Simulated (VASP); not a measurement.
# H22SO10 in VASP: a series of runs

H22SO10 is run at these levels: PBE+D3(BJ); tasks: single point.

Program: VASP 6.6.1. These are calculated values, not measurements. Logs are shortened: lines on timing, memory, paths and dates and some standing lists are left out, and cuts for length are marked.

## Step 1: The cell of the first run

The cell holds an amorphous packing of atoms, 33 atoms: a = 5.704 Å, b = 5.704 Å, c = 5.704 Å, α = 90.00°, β = 90.00°, γ = 90.00°.

## Step 2: Single point, PBE+D3(BJ)

Input file INCAR:

```
SYSTEM = H22SO10
PREC = Accurate
ENCUT = 520
EDIFF = 1E-6
ISMEAR = -1
SIGMA = 0.02
LREAL = Auto
LASPH = .TRUE.
NELM = 120
ALGO = Normal
ISIF = 2
LWAVE = .FALSE.
LCHARG = .TRUE.
GGA = PE
IVDW = 12
LELF = .TRUE.
LVHAR = .TRUE.
NBANDS = 66
GGA_COMPAT = .FALSE.
```

Input file KPOINTS:

```
regular mesh
0
G
  1 1 1
  0 0 0
```

Input file POSCAR:

```
H22SO10
1.0
    5.7041340000      0.0000000000      0.0000000000
    0.0000000000      5.7041340000      0.0000000000
    0.0000000000      0.0000000000      5.7041340000
O H S
10 22 1
Direct
    0.6337684213      0.1451403491      0.8799582899
    0.9239439326      0.8400924663      1.0799535916
    0.8337637229      0.9535189741      0.4979546413
    1.0688213145      0.3239580276      0.6866248233
    0.1322198953      0.2073934448      0.1301336890
    0.6766671330      0.3880168313      0.2458392457
    0.1688073948      0.6104519985      0.3539888789
    0.4534956577      0.1883546214      0.5045288207
    0.2327785427      0.7680920539      0.7557501279
    0.4688529407      0.8494716288      0.1688073948
    0.7338186656      0.1378824551      0.7323811117
    0.5383814616      0.0001753114      0.8349733719
    0.8340792836      0.9863898709      1.0602485846
    0.8046795535      0.7389377599      1.0152461355
    0.7253160602      0.8676864884      0.5954979319
    0.9194559595      0.8348857162      0.4041104224
    0.9902116605      0.3533226954      0.8586228865
    0.9922803356      0.1583237701      0.6133972309
    0.2982924314      0.1885649951      0.1591652651
    0.0780661885      0.0426357445      0.1555187869
    0.6150802208      0.3577931374      0.0779259393
    0.8418806431      0.3729225155      0.2258362093
    0.0660573542      0.4804585587      0.3018863161
    0.3349325244      0.5383288682      0.4135597095
    0.2800074472      0.2064292319      0.4936069174
    0.5180102711      0.2500642516      0.3557244623
    0.1074133251      0.6973188218      0.6767898510
    0.2572695522      0.7775588722      0.9231199688
    0.6111006509      0.9261353257      0.2523783628
    0.3350026490      0.8197563381      0.2893515475
    0.7763141609      0.4896448786      0.6179377974
    0.4997428181      0.4738668481      0.8250507439
    0.5784401278      0.6175871745      0.6478459307
```

Potentials or basis: VASP PAW PBE potentials, release 64 (O, H, S).

On the command line:

```sh
cat potpaw_PBE.64/O/POTCAR potpaw_PBE.64/H/POTCAR potpaw_PBE.64/S/POTCAR > POTCAR
mpirun -np 1 vasp_gam > vasp.out
```

OUTCAR:

```text
SYSTEM = H22SO10
   PREC = Accurate
   ENCUT = 520
   EDIFF = 1E-6
   ISMEAR = -1
   LREAL = Auto
   LASPH = .TRUE.
   NELM = 120
   ISIF = 2
   GGA = PE
   IVDW = 12
 IVDW          = 12

 ion  position               nearest neighbor table
   1  0.634  0.145  0.880-  11 1.02  12 1.02
   2  0.924  0.840  0.080-  14 0.97  13 0.99
   3  0.834  0.954  0.498-  15 0.97  16 0.99
   4  0.069  0.324  0.687-  17 1.09  18 1.12
   5  0.132  0.207  0.130-  19 0.97  20 1.00
   6  0.677  0.388  0.246-  22 0.95  21 1.03  26 1.35
   7  0.169  0.610  0.354-  23 0.99  24 1.09
   8  0.453  0.188  0.505-  26 0.99  25 1.00
   9  0.233  0.768  0.756-  27 0.94  28 0.97  33 2.24
  10  0.469  0.849  0.169-  29 1.04  30 1.04
  11  0.734  0.138  0.732-   1 1.02
  12  0.538  0.000  0.835-   1 1.02
  13  0.834  0.986  0.060-   2 0.99
  14  0.805  0.739  0.015-   2 0.97
  15  0.725  0.868  0.595-   3 0.97  33 1.68
  16  0.919  0.835  0.404-   3 0.99
  17  0.990  0.353  0.859-   4 1.09
  18  0.992  0.158  0.613-   4 1.12
  19  0.298  0.189  0.159-   5 0.97
  20  0.078  0.043  0.156-   5 1.00
  21  0.615  0.358  0.078-   6 1.03
  22  0.842  0.373  0.226-   6 0.95
  23  0.066  0.480  0.302-   7 0.99
  24  0.335  0.538  0.414-   7 1.09
  25  0.280  0.206  0.494-   8 1.00
  26  0.518  0.250  0.356-   8 0.99   6 1.35
  27  0.107  0.697  0.677-   9 0.94
  28  0.257  0.778  0.923-   9 0.97
  29  0.611  0.926  0.252-  10 1.04
  30  0.335  0.820  0.289-  10 1.04
  31  0.776  0.490  0.618-  33 1.35
  32  0.500  0.474  0.825-  33 1.38
  33  0.578  0.618  0.648-  31 1.35  32 1.38  15 1.68   9 2.24

  LATTYP: Found a simple cubic cell.
 ALAT       =     5.7041340000

  Lattice vectors:

 A1 = (   5.7041340000,   0.0000000000,   0.0000000000)
 A2 = (   0.0000000000,   5.7041340000,   0.0000000000)
 A3 = (   0.0000000000,   0.0000000000,   5.7041340000)

Analysis of symmetry for initial positions (statically):
=====================================================================
 Subroutine PRICEL returns:
 Original cell was already a primitive cell.

 Routine SETGRP: Setting up the symmetry group for a
 simple cubic supercell.

 Subroutine GETGRP returns: Found  1 space group operations
 (whereof  1 operations were pure point group operations)
 out of a pool of 48 trial point group operations.

The static configuration has the point symmetry C_1 .

Analysis of symmetry for dynamics (positions and initial velocities):
=====================================================================
 Subroutine PRICEL returns:
 Original cell was already a primitive cell.

 Routine SETGRP: Setting up the symmetry group for a
 simple cubic supercell.

 Subroutine GETGRP returns: Found  1 space group operations
 (whereof  1 operations were pure point group operations)
 out of a pool of 48 trial point group operations.

The dynamic configuration has the point symmetry C_1 .

 Subroutine INISYM returns: Found  1 space group operations
 (whereof  1 operations are pure point group operations),
 and found     1 'primitive' translations

----------------------------------------------------------------------------------------

                                     Primitive cell

  volume of cell :     185.5962

  direct lattice vectors                    reciprocal lattice vectors
     5.704134000  0.000000000  0.000000000     0.175311450  0.000000000  0.000000000
     0.000000000  5.704134000  0.000000000     0.000000000  0.175311450  0.000000000
     0.000000000  0.000000000  5.704134000     0.000000000  0.000000000  0.175311450

  length of vectors
     5.704134000  5.704134000  5.704134000     0.175311450  0.175311450  0.175311450

  position of ions in fractional coordinates (direct lattice)
     0.633768421  0.145140349  0.879958290
     0.923943933  0.840092466  0.079953592
     0.833763723  0.953518974  0.497954641
     0.068821314  0.323958028  0.686624823
     0.132219895  0.207393445  0.130133689
     0.676667133  0.388016831  0.245839246
[... 25 lines left out ...]
     0.499742818  0.473866848  0.825050744
     0.578440128  0.617587175  0.647845931

  ion indices of the primitive-cell ions
   primitive index   ion index
                 1           1
                 2           2
                 3           3
                 4           4
                 5           5
                 6           6
[... 25 lines left out ...]
                32          32
                33          33

----------------------------------------------------------------------------------------

 KPOINTS: regular mesh

Automatic generation of k-mesh.
 Grid dimensions read from file:
 generate k-points for:    1    1    1

 Generating k-lattice:

  Cartesian coordinates                     Fractional coordinates (reciprocal lattice)
     0.175311450  0.000000000  0.000000000     1.000000000  0.000000000  0.000000000
     0.000000000  0.175311450  0.000000000     0.000000000  1.000000000  0.000000000
     0.000000000  0.000000000  0.175311450     0.000000000  0.000000000  1.000000000

  Length of vectors
     0.175311450  0.175311450  0.175311450

  Shift w.r.t. Gamma in fractional coordinates (k-lattice)
     0.000000000  0.000000000  0.000000000

 Subroutine IBZKPT returns following result:
 ===========================================

 Found      1 irreducible k-points:

 Following reciprocal coordinates:
            Coordinates               Weight
  0.000000  0.000000  0.000000      1.000000
   k-points           NKPTS =      1   k-points in BZ     NKDIM =      1   number of bands    NBANDS=     66
   number of dos      NEDOS =    301   number of ions     NIONS =     33
   total plane-waves  NPLWV =  74088
   dimension x,y,z NGX =    42 NGY =   42 NGZ =   42
   dimension x,y,z NGXF=    84 NGYF=   84 NGZF=   84
   ions per type =              10  22   1
   NGX,Y,Z   is equivalent  to a cutoff of  12.24, 12.24, 12.24 a.u.
   NGXF,Y,Z  is equivalent  to a cutoff of  24.48, 24.48, 24.48 a.u.
 SYSTEM =  H22SO10
   PREC   = accura    normal or accurate (medium, high low for compatibility)
   ISTART =      0    job   : 0-new  1-cont  2-samecut
   ICHARG =      2    charge: 1-file 2-atom 10-const
   ISPIN  =      1    spin polarized calculation?
   LNONCOLLINEAR =      F non collinear calculations
   LSORBIT =      F    spin-orbit coupling
   LASPH  =      T    aspherical Exc in radial PAW
   ENCUT  =  520.0 eV  38.22 Ry    6.18 a.u.  10.61 10.61 10.61*2*pi/ulx,y,z
   NELM   =    120;   NELMIN=  2; NELMDL= -5     # of ELM steps
   EDIFF  = 0.1E-05   stopping-criterion for ELM
   LREAL  =      T    real-space projection
   EDIFFG = 0.1E-04   stopping-criterion for IOM
   NSW    =      0    number of steps for IOM
   IBRION =     -1    ionic relax: 0-MD 1-quasi-New 2-CG
   NFREE  =      0    steps in history (QN), initial steepest desc. (CG)
   ISIF   =      2    stress and relaxation
   ISYM   =      2    0-nonsym 1-usesym 2-fastsym
   POTIM  = 0.5000    time-step for ionic-motion
   TEBEG  =    0.0;   TEEND  =   0.0 temperature during run
   PSTRESS=    0.0 pullay stress
   NELECT =      88.0000    total number of electrons
   NUPDOWN=      -1.0000    fix difference up-down
   EMIN   =  10.00;   EMAX   =-10.00  energy-range for DOS
   EFERMI =   0.00;   METHOD = LEGACY
   ISMEAR =    -1;   SIGMA  =   0.02  broadening in eV -4-tet -1-fermi 0-gaus
   EFERMI_NEDOS =   21; number of points for ismear=-14 and -15
   IALGO  =     38    algorithm
   IMIX   =      4    mixing-type and parameters
     AMIX     =   0.40;   BMIX     =  1.00
     AMIX_MAG =   1.60;   BMIX_MAG =  1.00
  volume/ion in A,a.u.               =       5.62        37.95
  Fermi-wavevector in a.u.,A,eV,Ry     =   1.276574  2.412375 22.172615  1.629641
  Thomas-Fermi vector in A             =   2.409222
   LORBIT       =      0    0 simple, 1 ext, 2 COOP (PROOUT), +10 PAW based schemes
   GGA     = PE    functional components
   LHFCALC =     F    Hartree Fock is set to
   AEXX    =    0.0000 exact exchange contribution
   IVDW    =    12    specifies the selected vdW correction
   LEPSILON=     F    determine dielectric tensor
   LRPA    =     F    only Hartree local field effects (RPA)
 non-spin polarized calculation
  energy-cutoff  :      520.00
  volume of cell :      185.60
 maximum number of plane-waves:      2473
 NGX is ok and might be reduce to    42
   NGX = 21   NGY = 21   NGZ = 21

 number of electron      88.0000003 magnetization

 Free energy of the ion-electron system (eV)
  ---------------------------------------------------
  ext. energy  EPLUGINS =         0.00000000
  ---------------------------------------------------
  free energy    TOTEN  =      -146.69798356 eV

  energy without entropy =     -146.69798356  energy(sigma->0) =     -146.69798356

 E-fermi :   1.8806     XC(G=0):  -9.8180

 val. band max:        1.3398453002   @ k =   0.0000   0.0000   0.0000
 cond. band min:       4.8671767903   @ k =   0.0000   0.0000   0.0000
 fundamental gap:      3.5273314901
 Fermi energy:         1.8806259868

 k-point     1 :       0.0000    0.0000    0.0000
  band No.  band energies     occupation
      1     -20.4806      2.00000
      2     -19.6802      2.00000
      3     -19.4381      2.00000
      4     -18.9939      2.00000
      5     -18.8064      2.00000
      6     -18.6102      2.00000
[... 48 lines left out ...]
     55      10.2112      0.00000
     56      10.7684      0.00000
 [bands above 56 left out]

------------------------ aborting loop because EDIFF is reached ----------------------------------------

 Edisp (eV)   -2.42496

 E8    (eV) :    -0.5408

  FORCE on cell =-STRESS in cart. coord.  units (eV):
  Direction    XX          YY          ZZ          XY          YZ          ZX
  --------------------------------------------------------------------------------------
  -------------------------------------------------------------------------------------
  Total      18.13510    19.02956    18.47633     2.87741    -5.45871    -5.02742
  in kB     156.55301   164.27452   159.49868    24.83954   -47.12284   -43.39972
  external pressure =      160.11 kB  Pullay stress =        0.00 kB

 VOLUME and BASIS-vectors are now :
 -----------------------------------------------------------------------------
  energy-cutoff  :      520.00
  volume of cell :      185.60
      direct lattice vectors                 reciprocal lattice vectors
     5.704134000  0.000000000  0.000000000     0.175311450  0.000000000  0.000000000
     0.000000000  5.704134000  0.000000000     0.000000000  0.175311450  0.000000000
     0.000000000  0.000000000  5.704134000     0.000000000  0.000000000  0.175311450

 POSITION                                       TOTAL-FORCE (eV/Angst)
 -----------------------------------------------------------------------------------
      3.61510      0.82790      5.01940         0.860573     -2.303079     -1.226741
      5.27030      4.79200      0.45607        -0.540773     -0.018236     -0.211585
      4.75590      5.43900      2.84040         2.433257      1.941665     -1.739949
      0.39257      1.84790      3.91660        -3.661389     -1.638040      1.930007
      0.75420      1.18300      0.74230        -0.396636     -0.421207      0.607927
      3.85980      2.21330      1.40230        -0.099353      1.229452     -3.858324
[... 25 lines left out ...]
      2.85060      2.70300      4.70620         0.255963      0.693555     -1.062413
      3.29950      3.52280      3.69540        -0.431119     -1.785949      1.821004
 -----------------------------------------------------------------------------------
    total drift:                               -0.003529      0.007527     -0.000686

  FREE ENERGIE OF THE ION-ELECTRON SYSTEM (eV)
  ---------------------------------------------------
  free  energy   TOTEN  =      -149.1229439221 eV

  energy  without entropy=     -149.1229439221  energy(sigma->0) =     -149.12294392
```

Wall time 20 s (1 thread of Intel Xeon Platinum 8559C (Emerald Rapids), shared host); peak memory 0.27 GiB.

Results:

```
Free energy                : -149.1229 eV
Pressure                   : 16.0 GPa
Largest force              : 4.451 eV/Å
Band gap on the k mesh     : 3.53 eV
Dispersion energy per atom : -0.073 eV
```

Forces on the atoms (eV/Å):
```
O    0.861 -2.303 -1.227
O   -0.541 -0.018 -0.212
O    2.433  1.942 -1.740
O   -3.661 -1.638  1.930
O   -0.397 -0.421  0.608
O   -0.099  1.229 -3.858
O    1.070 -1.312  0.435
O   -3.143 -1.222 -0.574
O    2.274  2.520  0.842
O    0.030  0.940  1.662
H   -0.988  1.040  1.348
H    0.010  1.612  1.067
H   -0.358  0.172 -0.812
H   -0.300 -0.962 -0.276
H   -0.762 -0.600  0.969
H    0.142  0.259  0.190
H    2.038 -1.260 -3.397
H    0.901  2.295  1.482
H    0.181 -0.083 -0.278
H    0.576  0.840 -0.377
H    1.068  0.078  1.597
H    0.787 -0.703 -0.151
H    1.507  0.652  0.272
H   -2.441  0.845 -0.278
H    1.368 -0.203  0.811
H    0.487 -0.325  0.973
H   -1.406 -1.112 -0.079
H   -0.924 -0.321  0.149
H   -2.411 -1.062 -0.409
H    1.889  0.164 -1.448
H   -0.017  0.049  0.023
H    0.256  0.694 -1.062
S   -0.431 -1.786  1.821
```

Caveat: the k points lie up to 1.10 Å⁻¹ apart.

[end of part 1 of 2]
